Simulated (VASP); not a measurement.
A run of VASP 6.6.1:

INCAR

```
SYSTEM = Pb
ALGO = Normal
EDIFF = 1E-6
ENCUT = 500
GGA = PS
GGA_COMPAT = .FALSE.
ISIF = 2
ISMEAR = -1
LASPH = .TRUE.
LCHARG = .TRUE.
LELF = .TRUE.
LREAL = .FALSE.
LVHAR = .TRUE.
LWAVE = .FALSE.
NBANDS = 13
NELM = 120
PREC = Accurate
SIGMA = 0.05
```

File KPOINTS:

```
k-points
0
G
  8 8 8
  0 0 0
```

POSCAR

```
Pb
1.0
   -0.0247502000      2.4750200000      2.4750200000
    2.4750200000     -0.0247502000      2.4750200000
    2.4502698000      2.4502698000      0.0000000000
Pb
1
Direct
    0.0000000000      0.0000000000      0.0000000000
```

Potentials or basis: VASP PAW PBE potentials, release 64 (Pb_d).

Run with:

```sh
$ cat potpaw_PBE.64/Pb_d/POTCAR > POTCAR
$ mpirun -np 1 vasp_std > vasp.out
```

Hardware: 1 thread of Intel Xeon 8259CL, with other jobs on the host.

Question: How long does it take, and how much memory?

Answer: Wall time 59 s on 1 thread of Intel Xeon 8259CL, on a shared host, peak memory 0.18 GiB. Counts: scf iterations 10, k points 95.
